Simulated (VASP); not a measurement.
## TiAl: single point with r2SCAN

TiAl:

```
Ti Al
1.0
     2.86860    0.00000    0.00000
    -1.43430    2.48428    0.00000
     0.00000    0.00000    4.70338
Ti Al
1 1
Direct
  0.00000 0.00000 0.00000
  0.33333 0.66667 0.50000
```

This cell differs from its parent crystal: strain +0.0150 x Voigt [0, 0, 1, 0, 0, 0].

```json
{
 "Program": "VASP 6.6.1",
 "Task": "single point",
 "Functional": "r2SCAN",
 "Potentials or basis": "VASP PAW PBE potentials, release 64 (Ti_sv, Al)",
 "Cutoff": "520 eV",
 "k mesh": "24 × 24 × 14",
 "Occupations": "gaussian, width 0.15 eV",
 "Spin": "no spin polarisation",
 "Dipole correction": "no",
 "Further INCAR settings": "ALGO = Normal; EDIFF = 1e-06; NBANDS = 14"
}
```

```json
{
 "Pressure": "-1.7 GPa",
 "Band gap on the k mesh": "zero (an odd number of electrons rules out a gap without spin polarisation)"
}
```

Stress tensor (GPa, compression positive):
```
-0.83  0.00  0.00
 0.00 -0.83  0.00
 0.00  0.00 -3.52
```

Levels at points of the mesh, in eV from the Fermi level:
| k point | band 5 | band 6 | band 7 | band 8 | band 9 | band 10 | band 11 | band 12 |
| --- | --- | --- | --- | --- | --- | --- | --- | --- |
| (0.00, 0.00, 0.00) | -9.44 | -2.45 | -2.13 | 1.43 | 1.43 | 3.06 | 3.06 | 4.12 |
| (0.50, 0.00, 0.00) | -3.89 | -2.98 | -1.53 | -1.01 | 2.37 | 4.18 | 4.22 | 4.24 |
| (0.00, 0.00, 0.50) | -8.52 | -5.63 | -0.46 | 1.44 | 1.44 | 2.98 | 2.98 | 6.99 |
| (0.50, 0.00, 0.50) | -3.79 | -2.57 | -1.90 | 0.40 | 1.04 | 2.17 | 3.19 | 4.18 |

It took 10 min on 1 thread of Intel Xeon 8259CL (shared host), peak memory 0.36 GiB.

Caveat: the cell differs from its parent crystal (strain +0.0150 x Voigt [0, 0, 1, 0, 0, 0]); the PAW data sets were made with another functional, which shifts forces and pressure a little.
